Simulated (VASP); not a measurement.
# Na (I4/mmm) in VASP: notebook

Runs on Na. Level: PBE. Tasks: single point.

All numbers are computed with VASP 6.6.1; they aren't measurements. Logs are shortened: lines on timing, memory, paths and dates and some standing lists are left out, and cuts for length are marked.

## Step 1: The cell of the first run

It takes space group I4/mmm (No. 139, tetragonal). The conventional cell has a = 4.299 Å, b = 4.299 Å, c = 4.235 Å, α = 90.00°, β = 90.00°, γ = 90.00°. Na (site symmetry 4/mmm) has 14 Na at 3.70 to 4.30 Å within 4.9 Å.

## Step 2: Single point, PBE (strain +0.015 along x and y, +0.000 along z)

Contents of INCAR:

```
SYSTEM = Na
PREC     = Accurate       ! precision mode
ENCUT    = 520            ! plane-wave cutoff, eV
EDIFF    = 1E-7           ! SCF threshold, eV
ISMEAR   = 0              ! smearing method
SIGMA    = 0.15           ! smearing width, eV
LREAL    = .FALSE.        ! projectors in reciprocal space
LASPH    = .TRUE.         ! aspherical terms in the spheres
NELM     = 60             ! most SCF steps
ALGO     = Fast           ! electronic algorithm
ISIF     = 2              ! what is computed and relaxed
LWAVE    = .FALSE.        ! write WAVECAR
LCHARG   = .TRUE.         ! write CHGCAR
GGA      = PE             ! functional
LELF     = .TRUE.         ! ELF
LVHAR    = .TRUE.       
NBANDS   = 10             ! bands
```

Contents of KPOINTS:

```
regular mesh
0
G
  16 16 16
  0 0 0
```

Contents of POSCAR:

```
Na
1.0
   -2.1492625000      2.1492625000      2.1175000000
    2.1492625000     -2.1492625000      2.1175000000
    2.1492625000      2.1492625000     -2.1175000000
Na
1
Direct
    0.0000000000      0.0000000000      0.0000000000
```

Potentials or basis: VASP PAW PBE potentials, release 64 (Na_pv).

The run is started by

```sh
cat potpaw_PBE.64/Na_pv/POTCAR > POTCAR
mpirun -np 1 vasp_std > vasp.out
```

OUTCAR:

```text
SYSTEM = Na
   PREC = Accurate
   ENCUT = 520
   EDIFF = 1E-7
   ISMEAR = 0
   LREAL = .FALSE.
   LASPH = .TRUE.
   NELM = 60
   ISIF = 2
   GGA = PE

 ion  position               nearest neighbor table
   1  0.000  0.000  0.000-

  LATTYP: Found a body centered tetragonal cell.
 ALAT       =     4.2985250000
 C/A-ratio  =     0.9852216749

  Lattice vectors:

 A1 = (  -2.1492625000,   2.1492625000,   2.1175000000)
 A2 = (   2.1492625000,  -2.1492625000,   2.1175000000)
 A3 = (   2.1492625000,   2.1492625000,  -2.1175000000)

Analysis of symmetry for initial positions (statically):
=====================================================================
 Subroutine PRICEL returns:
 Original cell was already a primitive cell.

 Routine SETGRP: Setting up the symmetry group for a
 body centered tetragonal supercell.

 Subroutine GETGRP returns: Found 16 space group operations
 (whereof 16 operations were pure point group operations)
 out of a pool of 16 trial point group operations.

The static configuration has the point symmetry D_4h.

Analysis of symmetry for dynamics (positions and initial velocities):
=====================================================================
 Subroutine PRICEL returns:
 Original cell was already a primitive cell.

 Routine SETGRP: Setting up the symmetry group for a
 body centered tetragonal supercell.

 Subroutine GETGRP returns: Found 16 space group operations
 (whereof 16 operations were pure point group operations)
 out of a pool of 16 trial point group operations.

The dynamic configuration has the point symmetry D_4h.

 Subroutine INISYM returns: Found 16 space group operations
 (whereof 16 operations are pure point group operations),
 and found     1 'primitive' translations

----------------------------------------------------------------------------------------

                                     Primitive cell

  volume of cell :      39.1257

  direct lattice vectors                    reciprocal lattice vectors
    -2.149262500  2.149262500  2.117500000     0.000000000  0.232637940  0.236127509
     2.149262500 -2.149262500  2.117500000     0.232637940  0.000000000  0.236127509
     2.149262500  2.149262500 -2.117500000     0.232637940  0.232637940  0.000000000

  length of vectors
     3.704384542  3.704384542  3.704384542     0.331476412  0.331476412  0.328999730

  position of ions in fractional coordinates (direct lattice)
     0.000000000  0.000000000  0.000000000

  ion indices of the primitive-cell ions
   primitive index   ion index
                 1           1

----------------------------------------------------------------------------------------

 KPOINTS: regular mesh

Automatic generation of k-mesh.
 Grid dimensions read from file:
 generate k-points for:   16   16   16

 Generating k-lattice:

  Cartesian coordinates                     Fractional coordinates (reciprocal lattice)
     0.000000000  0.014539871  0.014757969     0.062500000 -0.000000000  0.000000000
     0.014539871  0.000000000  0.014757969    -0.000000000  0.062500000  0.000000000
     0.014539871  0.014539871  0.000000000     0.000000000  0.000000000  0.062500000

  Length of vectors
     0.020717276  0.020717276  0.020562483

  Shift w.r.t. Gamma in fractional coordinates (k-lattice)
     0.000000000  0.000000000  0.000000000

 Subroutine IBZKPT returns following result:
 ===========================================

 Found    349 irreducible k-points:

 Following reciprocal coordinates:
            Coordinates               Weight
  0.000000  0.000000  0.000000      1.000000
  0.062500  0.000000 -0.000000      8.000000
  0.125000  0.000000 -0.000000      8.000000
  0.187500  0.000000  0.000000      8.000000
  0.250000  0.000000 -0.000000      8.000000
  0.312500  0.000000  0.000000      8.000000
[... 16 lines left out ...]
 -0.125000  0.062500  0.000000     16.000000
 -0.062500  0.062500  0.000000      4.000000
 [... further k-points ...]
   k-points           NKPTS =    349   k-points in BZ     NKDIM =    349   number of bands    NBANDS=     10
   number of dos      NEDOS =    301   number of ions     NIONS =      1
   total plane-waves  NPLWV =  21952
   dimension x,y,z NGX =    28 NGY =   28 NGZ =   28
   dimension x,y,z NGXF=    56 NGYF=   56 NGZF=   56
   ions per type =               1
   NGX,Y,Z   is equivalent  to a cutoff of  12.57, 12.57, 12.57 a.u.
   NGXF,Y,Z  is equivalent  to a cutoff of  25.13, 25.13, 25.13 a.u.
 SYSTEM =  Na
   PREC   = accura    normal or accurate (medium, high low for compatibility)
   ISTART =      0    job   : 0-new  1-cont  2-samecut
   ICHARG =      2    charge: 1-file 2-atom 10-const
   ISPIN  =      1    spin polarized calculation?
   LNONCOLLINEAR =      F non collinear calculations
   LSORBIT =      F    spin-orbit coupling
   LASPH  =      T    aspherical Exc in radial PAW
   ENCUT  =  520.0 eV  38.22 Ry    6.18 a.u.   6.89  6.89  6.89*2*pi/ulx,y,z
   NELM   =     60;   NELMIN=  2; NELMDL= -5     # of ELM steps
   EDIFF  = 0.1E-06   stopping-criterion for ELM
   LREAL  =      F    real-space projection
   EDIFFG = 0.1E-05   stopping-criterion for IOM
   NSW    =      0    number of steps for IOM
   IBRION =     -1    ionic relax: 0-MD 1-quasi-New 2-CG
   NFREE  =      0    steps in history (QN), initial steepest desc. (CG)
   ISIF   =      2    stress and relaxation
   ISYM   =      2    0-nonsym 1-usesym 2-fastsym
   POTIM  = 0.5000    time-step for ionic-motion
   TEBEG  =    0.0;   TEEND  =   0.0 temperature during run
   PSTRESS=    0.0 pullay stress
   NELECT =       7.0000    total number of electrons
   NUPDOWN=      -1.0000    fix difference up-down
   EMIN   =  10.00;   EMAX   =-10.00  energy-range for DOS
   EFERMI =   0.00;   METHOD = LEGACY
   ISMEAR =     0;   SIGMA  =   0.15  broadening in eV -4-tet -1-fermi 0-gaus
   EFERMI_NEDOS =   21; number of points for ismear=-14 and -15
   IALGO  =     68    algorithm
   IMIX   =      4    mixing-type and parameters
     AMIX     =   0.40;   BMIX     =  1.00
     AMIX_MAG =   1.60;   BMIX_MAG =  1.00
  volume/ion in A,a.u.               =      39.13       264.03
  Fermi-wavevector in a.u.,A,eV,Ry     =   0.922472  1.743220 11.577951  0.850955
  Thomas-Fermi vector in A             =   2.048003
   LORBIT       =      0    0 simple, 1 ext, 2 COOP (PROOUT), +10 PAW based schemes
   GGA     = PE    functional components
   LHFCALC =     F    Hartree Fock is set to
   AEXX    =    0.0000 exact exchange contribution
   IVDW    =     0    specifies the selected vdW correction
   LEPSILON=     F    determine dielectric tensor
   LRPA    =     F    only Hartree local field effects (RPA)
 non-spin polarized calculation
 RMM-DIIS sequential band-by-band and
 Gauss-broadening in eV      SIGMA  =   0.15
  energy-cutoff  :      520.00
  volume of cell :       39.13
 maximum number of plane-waves:      1072
   NGX = 13   NGY = 13   NGZ = 13

 number of electron       7.0000010 magnetization

 Free energy of the ion-electron system (eV)
  ---------------------------------------------------
  ext. energy  EPLUGINS =         0.00000000
  ---------------------------------------------------
  free energy    TOTEN  =        -1.31139573 eV

  energy without entropy =       -1.30614410  energy(sigma->0) =       -1.30876992

 E-fermi :   0.1797     XC(G=0):  -6.3636

 val. band max:        0.1620014047   @ k =   0.5000   0.1875   0.0000
 cond. band min:       0.1819440170   @ k =   0.4375   0.0000  -0.0000
 fundamental gap:      0.0199426123
 Fermi energy:         0.1796925741

 k-point     1 :       0.0000    0.0000    0.0000
  band No.  band energies     occupation
      1     -24.7671      2.00000
      2     -24.7670      2.00000
      3     -24.7670      2.00000
      4      -2.9879      2.00000
      5      11.4206      0.00000
      6      11.6398      0.00000
      7      11.6398      0.00000
      8      12.4285      0.00000
      9      12.6455      0.00000
     10      12.9778      0.00000

 k-point     2 :       0.0625    0.0000   -0.0000
  band No.  band energies     occupation
      1     -24.7682      2.00000
      2     -24.7674      2.00000
      3     -24.7670      2.00000
      4      -2.9212      2.00000
      5      10.6822      0.00000
      6      11.0197      0.00000
      7      11.2738      0.00000
      8      11.8452      0.00000
      9      12.1241      0.00000
     10      13.2376      0.00000

 k-point     3 :       0.1250    0.0000   -0.0000
  band No.  band energies     occupation
      1     -24.7713      2.00000
      2     -24.7685      2.00000
      3     -24.7670      2.00000
      4      -2.7217      2.00000
      5       9.0885      0.00000
      6      10.3203      0.00000
      7      10.7007      0.00000
      8      11.1280      0.00000
      9      11.8160      0.00000
     10      13.3609      0.00000

 k-point     4 :       0.1875    0.0000    0.0000
  band No.  band energies     occupation
      1     -24.7761      2.00000
      2     -24.7701      2.00000
      3     -24.7670      2.00000
      4      -2.3909      2.00000
      5       7.5240      0.00000
      6       9.6625      0.00000
      7      10.1672      0.00000
      8      10.5000      0.00000
      9      11.4274      0.00000
     10      13.5964      0.00000

 k-point     5 :       0.2500    0.0000   -0.0000
  band No.  band energies     occupation
      1     -24.7817      2.00000
      2     -24.7721      2.00000
      3     -24.7670      2.00000
      4      -1.9310      2.00000
      5       6.0458      0.00000
      6       9.1078      0.00000
      7       9.7185      0.00000
      8       9.9842      0.00000
      9      11.0114      0.00000
     10      13.9760      0.00000

 k-point     6 :       0.3125    0.0000    0.0000
  band No.  band energies     occupation
      1     -24.7873      2.00000
      2     -24.7740      2.00000
      3     -24.7671      2.00000
      4      -1.3453      2.00000
      5       4.6666      0.00000
      6       8.6708      0.00000
      7       9.3663      0.00000
      8       9.5832      0.00000
      9      10.6381      0.00000
     10      14.4589      0.00000
[... 183 lines left out ...]
 k-point    21 :      -0.2500    0.0625    0.0000
  band No.  band energies     occupation
      1     -24.7793      2.00000
      2     -24.7710      2.00000
      3     -24.7674      2.00000
      4      -2.1315      2.00000
      5       6.8116      0.00000
      6       8.5318      0.00000
      7       9.8073      0.00000
      8      10.6289      0.00000
      9      11.8709      0.00000
     10      13.2058      0.00000

 k-point    22 :      -0.1875    0.0625    0.0000
  band No.  band energies     occupation
      1     -24.7743      2.00000
      2     -24.7691      2.00000
      3     -24.7674      2.00000
      4      -2.5259      2.00000
      5       8.3088      0.00000
      6       9.1315      0.00000
      7      10.3395      0.00000
      8      11.1460      0.00000
      9      12.1187      0.00000
     10      13.0902      0.00000

 k-point    23 :      -0.1250    0.0625    0.0000
  band No.  band energies     occupation
      1     -24.7703      2.00000
      2     -24.7678      2.00000
      3     -24.7673      2.00000
      4      -2.7901      2.00000
      5       9.6657      0.00000
      6      10.0257      0.00000
      7      10.9261      0.00000
      8      11.6178      0.00000
      9      12.1717      0.00000
     10      13.3021      0.00000

 k-point    24 :      -0.0625    0.0625    0.0000
  band No.  band energies     occupation
      1     -24.7681      2.00000
      2     -24.7674      2.00000
      3     -24.7670      2.00000
      4      -2.9222      2.00000
      5      10.4888      0.00000
      6      11.1956      0.00000
      7      11.3490      0.00000
      8      11.9685      0.00000
      9      12.0206      0.00000
     10      13.1000      0.00000

 [... further k-points ...]
[... 5 lines left out ...]
  --------------------------------------------------------------------------------------
  -------------------------------------------------------------------------------------
  Total       -0.1027411     -0.1027411     -0.0964555      0.0000000      0.0000000      0.0000000
  in kB       -4.2071941     -4.2071941     -3.9498006      0.0000000      0.0000000      0.0000000
  external PRESSURE =      -4.1213962 kB  Pullay stress =       0.0000000 kB

 VOLUME and BASIS-vectors are now :
 -----------------------------------------------------------------------------
  energy-cutoff  :      520.00
  volume of cell :       39.13
      direct lattice vectors                 reciprocal lattice vectors
    -2.149262500  2.149262500  2.117500000     0.000000000  0.232637940  0.236127509
     2.149262500 -2.149262500  2.117500000     0.232637940  0.000000000  0.236127509
     2.149262500  2.149262500 -2.117500000     0.232637940  0.232637940  0.000000000

 POSITION                                       TOTAL-FORCE (eV/Angst)
 -----------------------------------------------------------------------------------
      0.00000      0.00000      0.00000        -0.000000      0.000000     -0.000000
 -----------------------------------------------------------------------------------
    total drift:                               -0.000000     -0.000000     -0.000000

  FREE ENERGIE OF THE ION-ELECTRON SYSTEM (eV)
  ---------------------------------------------------
  free  energy   TOTEN  =        -1.3113957345 eV

  energy  without entropy=       -1.3061440981  energy(sigma->0) =       -1.30876992
```

Run time: 44 s. Hardware: 1 thread of Intel Xeon 6975P-C (Granite Rapids), shared host; peak memory 0.23 GiB.

Results:

```
Free energy            : -1.3114 eV
Pressure               : -0.4 GPa
Band gap on the k mesh : zero (an odd number of electrons rules out a gap without spin polarisation)
```

Caveat: the cell differs from its parent crystal (strain +0.015 along x and y, +0.000 along z).

[end of part 1 of 2]

The gap in the log of VASP goes by the Fermi energy; the results here count the filled bands.